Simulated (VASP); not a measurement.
Input of a VASP 6.6.1 run:

POSCAR

```
Cr
1.0
    1.9849710000      3.3596890000      0.0000000000
    1.9849710000     -3.3596890000      0.0000000000
    0.0000000000      0.0000000000     -3.9646690000
Cr
4
Direct
    0.1525000000      0.8475000000      0.9215000000
    0.3475000000      0.6525000000      0.4215000000
    0.8475000000      0.1525000000      0.0785000000
    0.6525000000      0.3475000000      0.5785000000
```

Contents of INCAR.step1:

```
SYSTEM = Cr
PREC = Accurate
ENCUT = 520
ISMEAR = 0
SIGMA = 0.0765
LREAL = .False.
LASPH = .True.
NELM = 100
NBANDS = 32
GGA = PE
ALGO = Normal
EDIFF = 1E-4
LWAVE = .True.
LCHARG = .False.
```

INCAR.step2

```
SYSTEM = Cr
PREC = Accurate
ENCUT = 520
EDIFF = 1E-7
ISMEAR = 0
SIGMA = 0.0765
LREAL = .False.
LASPH = .True.
NELM = 100
ALGO = Normal
ISIF = 2
LWAVE = .False.
LCHARG = .True.
METAGGA = R2SCAN
LMIXTAU = .True.
LELF = .True.
LVHAR = .True.
NBANDS = 32
ISTART = 1
```

Contents of KPOINTS:

```
Automatic mesh
0
Gamma
  10 10 8
  0 0 0
```

Potentials or basis: VASP PAW PBE potentials, release 64 (Cr_pv).

The run is started by

```bash
$ cat potpaw_PBE.64/Cr_pv/POTCAR > POTCAR
$ cp INCAR.step1 INCAR
$ mpirun -np 1 vasp_std > vasp.out
$ cp INCAR.step2 INCAR
$ mpirun -np 1 vasp_std > vasp.out
```

Problem. Estimate the band gap on the k mesh.

Solution. Zero (bands 24 and 25 overlap by 0.72 eV).

Problem. Predict the pressure.

Solution. 2.7 GPa.

Stress tensor (GPa, compression positive):
```
-0.43  0.00  0.00
 0.00 13.58  0.00
 0.00  0.00 -5.09
```

Caveat: the stress differs along the axes, from -5 to 14 GPa; the PAW data sets were made with another functional, which shifts forces and pressure a little; the run has no spin polarisation. Spin polarisation is off, so any magnetic state and its effect on volume and gap are missing.

Timing: the r2SCAN single point behind this (4 atoms in its input) took 26 min of wall time on one MPI rank of Intel Xeon Platinum 8259CL (Skylake/Cascade Lake). The host was shared with other jobs.
